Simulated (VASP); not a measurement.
Set up this calculation in VASP 6.6.1, as the native input.

```
Task                   : single point
Functional             : PBEsol
Potentials or basis    : VASP PAW PBE potentials, release 64 (Nb_sv, H)
Cutoff                 : 520 eV
k mesh                 : 16 × 16 × 16
Occupations            : fermi-dirac, width 0.05 eV
Spin                   : no spin polarisation
Dipole correction      : no
Further INCAR settings : ALGO = Normal; EDIFF = 1e-07; NBANDS = 14
```

The structure of NbH2 lies in POSCAR:

```
NbH2
1.0
    0.0000000000      2.2590399897      2.2590399897
    2.2590399897      0.0000000000      2.2590399897
    2.2590399897      2.2590399897      0.0000000000
Nb H
1 2
Direct
    0.0000000000      0.0000000000      0.0000000000
    0.2500000000      0.2500000000      0.2500000000
    0.7500000000      0.7500000000      0.7500000000
```

One way to write it, as run:

INCAR

```
PREC = Accurate
ENCUT = 520
EDIFF = 1E-7
ISMEAR = -1
SIGMA = 0.05
LREAL = False
LASPH = True
NELM = 80
ALGO = Normal
ISIF = 2
LWAVE = False
LCHARG = False
GGA = PS
NBANDS = 14
```

KPOINTS

```
Automatic mesh
0
Gamma
  16 16 16
```

Potentials or basis: VASP PAW PBE potentials, release 64 (Nb_sv, H).

The run is started by

```sh
$ cat potpaw_PBE.64/Nb_sv/POTCAR potpaw_PBE.64/H/POTCAR > POTCAR
$ mpirun -np 1 vasp_std > vasp.out
```

It gave:

```
Pressure               : -0.5 GPa
Band gap on the k mesh : zero (an odd number of electrons rules out a gap without spin polarisation)
```

Caveat: the PAW data sets were made with another functional, which shifts forces and pressure a little; an odd number of electrons without spin polarisation forces a metal; a magnetic or distorted state may lie lower.

It used 32 s of CPU time on 1 thread of Intel(R) Xeon(R) Processor (Emerald Rapids), on a shared host.
